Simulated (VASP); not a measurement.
# InAs (F-43m) in VASP: further runs, part 2 of 2

VASP 6.6.1. Earlier steps stand in the parts before.

## Step 3: Single point, HSE06

POSCAR

```
InAs
1.0
    0.0000000000      3.0438898052      3.0438898052
    3.0438898052      0.0000000000      3.0438898052
    3.0438898052      3.0438898052      0.0000000000
In As
1 1
Direct
    0.0000000000      0.0000000000      0.0000000000
    0.2500000000      0.2500000000      0.2500000000
```

INCAR.step1

```
SYSTEM = InAs
ALGO     = Normal         ! electronic algorithm
EDIFF    = 1E-5           ! SCF threshold, eV
ENCUT    = 400            ! plane-wave cutoff, eV
GGA      = PE             ! functional
GGA_COMPAT= .FALSE.      
ISIF     = 2              ! what is computed and relaxed
ISMEAR   = 0              ! smearing method
LASPH    = .TRUE.         ! aspherical terms in the spheres
LREAL    = .FALSE.        ! projectors in reciprocal space
LWAVE    = .TRUE.         ! write WAVECAR
NBANDS   = 16             ! bands
NELM     = 120            ! most SCF steps
PREC     = Accurate       ! precision mode
SIGMA    = 0.1            ! smearing width, eV
```

INCAR.step2

```
SYSTEM = InAs
ALGO     = Normal         ! electronic algorithm
EDIFF    = 1E-6           ! SCF threshold, eV
ENCUT    = 400            ! plane-wave cutoff, eV
GGA      = PE             ! functional
GGA_COMPAT= .FALSE.      
HFSCREEN = 0.2079         ! screening, 1/A
ISIF     = 2              ! what is computed and relaxed
ISMEAR   = 0              ! smearing method
ISTART   = 1            
LASPH    = .TRUE.         ! aspherical terms in the spheres
LCHARG   = .TRUE.         ! write CHGCAR
LELF     = .TRUE.         ! ELF
LHFCALC  = .TRUE.         ! exact exchange
LREAL    = .FALSE.        ! projectors in reciprocal space
LVHAR    = .TRUE.       
LWAVE    = .FALSE.        ! write WAVECAR
NBANDS   = 16             ! bands
NELM     = 120            ! most SCF steps
PREC     = Accurate       ! precision mode
PRECFOCK = Normal       
SIGMA    = 0.1            ! smearing width, eV
```

KPOINTS

```
k-points
0
G
  4 4 4
  0 0 0
```

Potentials or basis: VASP PAW PBE potentials, release 64 (In_d, As).

On the command line:

```sh
$ cat potpaw_PBE.64/In_d/POTCAR potpaw_PBE.64/As/POTCAR > POTCAR
$ cp INCAR.step1 INCAR
$ mpirun -np 1 vasp_std > vasp.out
$ cp INCAR.step2 INCAR
$ mpirun -np 1 vasp_std > vasp.out
```

OUTCAR:

```text
SYSTEM = InAs
   EDIFF = 1E-6
   ENCUT = 400
   GGA = PE
   HFSCREEN = 0.2079
   ISIF = 2
   ISMEAR = 0
   ISTART = 1
   LASPH = .TRUE.
   LHFCALC = .TRUE.
   LREAL = .FALSE.
   NELM = 120
   PREC = Accurate
   PRECFOCK = Normal

 ion  position               nearest neighbor table
   1  0.000  0.000  0.000-   2 2.64   2 2.64   2 2.64   2 2.64
   2  0.250  0.250  0.250-   1 2.64   1 2.64   1 2.64   1 2.64

  LATTYP: Found a face centered cubic cell.
 ALAT       =     6.0877796104

  Lattice vectors:

 A1 = (   0.0000000000,   3.0438898052,   3.0438898052)
 A2 = (   3.0438898052,   0.0000000000,   3.0438898052)
 A3 = (   3.0438898052,   3.0438898052,   0.0000000000)

Analysis of symmetry for initial positions (statically):
=====================================================================
 Subroutine PRICEL returns:
 Original cell was already a primitive cell.

 Routine SETGRP: Setting up the symmetry group for a
 face centered cubic supercell.

 Subroutine GETGRP returns: Found 24 space group operations
 (whereof 24 operations were pure point group operations)
 out of a pool of 48 trial point group operations.

The static configuration has the point symmetry T_d .

Analysis of symmetry for dynamics (positions and initial velocities):
=====================================================================
 Subroutine PRICEL returns:
 Original cell was already a primitive cell.

 Routine SETGRP: Setting up the symmetry group for a
 face centered cubic supercell.

 Subroutine GETGRP returns: Found 24 space group operations
 (whereof 24 operations were pure point group operations)
 out of a pool of 48 trial point group operations.

The dynamic configuration has the point symmetry T_d .

 Subroutine INISYM returns: Found 24 space group operations
 (whereof 24 operations are pure point group operations),
 and found     1 'primitive' translations

[... 103 lines left out ...]
   LHFCALC =     T    Hartree Fock is set to
   PRECFOCK=normal    Normal, Fast or Accurate (Low or Medium for compatibility)
   ENCUT4O =  -1.0   cutoff for four orbital integrals eV
   NKREDX  =     1    reduce k-point grid by
   NKREDY  =     1    reduce k-point grid by
   NKREDZ  =     1    reduce k-point grid by
   AEXX    =    0.2500 exact exchange contribution
   HFSCREEN=    0.2079 screening length (either q_TF or 0.3 A-1)
   HFSCREENC=   0.2079 screening length for correlation (either q_TF or 0.3 A-1)
   ENCUTFOCK=  -1.0 apply spherical cutoff to Coloumb kernel
   IVDW    =     0    specifies the selected vdW correction
   LEPSILON=     F    determine dielectric tensor
   LRPA    =     F    only Hartree local field effects (RPA)
 non-spin polarized calculation
 Gauss-broadening in eV      SIGMA  =   0.10
  energy-cutoff  :      400.00
  volume of cell :       56.40
 maximum number of plane-waves:      1036
  NGX = 24; NGY = 24; NGZ = 24

 number of electron      18.0000010 magnetization

 Free energy of the ion-electron system (eV)
  ---------------------------------------------------
  ext. energy  EPLUGINS =         0.00000000
  ---------------------------------------------------
  free energy    TOTEN  =        -9.10951391 eV

  energy without entropy =       -9.10949917  energy(sigma->0) =       -9.10950654

 E-fermi :   4.1567     XC(G=0):  -7.4955

 val. band max:        3.9150366951   @ k =   0.0000   0.0000   0.0000
 cond. band min:       4.3764372898   @ k =   0.0000   0.0000   0.0000
 fundamental gap:      0.4614005948
 Fermi energy:         4.1567453335

 k-point     1 :       0.0000    0.0000    0.0000
  band No.  band energies     occupation
      1     -12.2026      2.00000
      2     -12.2026      2.00000
      3     -12.2026      2.00000
      4     -12.0784      2.00000
      5     -12.0784      2.00000
      6      -8.9570      2.00000
[... 129 lines left out ...]
      3     -12.1324      2.00000
      4     -12.0930      2.00000
      5     -12.0710      2.00000
      6      -6.7779      2.00000
[... 8 lines left out ...]
     15      16.5953      0.00000
     16      16.6314      0.00000

------------------------ aborting loop because EDIFF is reached ----------------------------------------

  FORCE on cell =-STRESS in cart. coord.  units (eV):
  Direction    XX          YY          ZZ          XY          YZ          ZX
  --------------------------------------------------------------------------------------
  -------------------------------------------------------------------------------------
  Total        0.1871073      0.1871073      0.1871073     -0.0000000     -0.0000000     -0.0000000
  in kB        5.3147713      5.3147713      5.3147713     -0.0000000     -0.0000000     -0.0000000
  external PRESSURE =       5.3147713 kB  Pullay stress =       0.0000000 kB

 VOLUME and BASIS-vectors are now :
 -----------------------------------------------------------------------------
  energy-cutoff  :      400.00
  volume of cell :       56.40
      direct lattice vectors                 reciprocal lattice vectors
     0.000000000  3.043889805  3.043889805    -0.164263502  0.164263502  0.164263502
     3.043889805  0.000000000  3.043889805     0.164263502 -0.164263502  0.164263502
     3.043889805  3.043889805  0.000000000     0.164263502  0.164263502 -0.164263502

 POSITION                                       TOTAL-FORCE (eV/Angst)
 -----------------------------------------------------------------------------------
      0.00000      0.00000      0.00000        -0.000000     -0.000000     -0.000000
      1.52194      1.52194      1.52194         0.000000      0.000000      0.000000
 -----------------------------------------------------------------------------------
    total drift:                                0.000015      0.000017      0.000012

  FREE ENERGIE OF THE ION-ELECTRON SYSTEM (eV)
  ---------------------------------------------------
  free  energy   TOTEN  =        -9.1095139106 eV

  energy  without entropy=       -9.1094991702  energy(sigma->0) =       -9.10950654
```

OSZICAR.step1:

```text
N       E                     dE             d eps       ncg     rms          rms(c)
DAV:   1     0.102644950698E+03    0.10264E+03   -0.72499E+03   256   0.992E+02
DAV:   2    -0.177724594958E+01   -0.10442E+03   -0.10087E+03   304   0.256E+02
DAV:   3    -0.770408551697E+01   -0.59268E+01   -0.59136E+01   320   0.642E+01
DAV:   4    -0.784884579335E+01   -0.14476E+00   -0.14473E+00   320   0.120E+01
DAV:   5    -0.785648617061E+01   -0.76404E-02   -0.76403E-02   360   0.226E+00    0.443E+00
DAV:   6    -0.758677792916E+01    0.26971E+00   -0.40977E-01   408   0.103E+01    0.247E+00
DAV:   7    -0.756105053192E+01    0.25727E-01   -0.12350E-01   376   0.295E+00    0.742E-01
DAV:   8    -0.756277691926E+01   -0.17264E-02   -0.13757E-02   304   0.129E+00    0.183E-01
DAV:   9    -0.756357067403E+01   -0.79375E-03   -0.10993E-03   304   0.264E-01    0.105E-01
DAV:  10    -0.756374380263E+01   -0.17313E-03   -0.19111E-04   304   0.193E-01    0.581E-02
DAV:  11    -0.756379918507E+01   -0.55382E-04   -0.12526E-04   304   0.112E-01    0.367E-02
DAV:  12    -0.756380038064E+01   -0.11956E-05   -0.48410E-06   256   0.233E-02
   1 F= -.75638004E+01 E0= -.75625952E+01  d E =-.241036E-02
```

Run time: 8.5 min. Hardware: 1 thread of Intel Xeon 8481C, shared host; peak memory 0.26 GiB.

What came out:

```
Free energy            : -9.1095 eV
Pressure               : 0.5 GPa
Band gap on the k mesh : 0.46 eV
```

Caveat: the k points lie up to 0.45 Å⁻¹ apart; the PAW data sets were made with another functional, which shifts forces and pressure a little; spin-orbit coupling is left out, which moves the levels of the heavy elements.

The gap in the log of VASP goes by the Fermi energy; the results here count the filled bands.